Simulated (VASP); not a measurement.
A run of VASP 6.6.1:

Contents of INCAR:

```
  PREC = Accurate
  ENCUT = 600
  EDIFF = 1E-6
  ISMEAR = 0
  SIGMA = 0.01
  LREAL = F
  LASPH = T
  NELM = 120
  ALGO = Normal
  ISIF = 2
  LWAVE = F
  LCHARG = F
  GGA = PE
  NBANDS = 15
  GGA_COMPAT = F
```

File KPOINTS:

```
Automatic mesh
0
Gamma
  10 10 10
```

Contents of POSCAR:

```
YN
1.0
    0.0000000000      2.4775446928      2.4406133759
    2.4775446928      0.0000000000      2.4406133759
    2.4775446928      2.4775446928      0.0000000000
Y N
1 1
Direct
    0.0000000000      0.0000000000      0.0000000000
    0.5000000000      0.5000000000      0.5000000000
```

Potentials or basis: VASP PAW PBE potentials, release 64 (Y_sv, N).

Launch:

```console
$ cat potpaw_PBE.64/Y_sv/POTCAR potpaw_PBE.64/N/POTCAR > POTCAR
$ mpirun -np 1 vasp_std > vasp.out
```

Hardware: 1 thread of AMD EPYC 7R43 64-Core Processor (Zen 3) (shared host).

**Question.** How long does it take, and how much memory?

**Answer.** It took 63 s on 1 thread of AMD EPYC 7R43 64-Core Processor (Zen 3) (shared host), peak memory 0.18 GiB. Counts: scf iterations 13, k points 102.
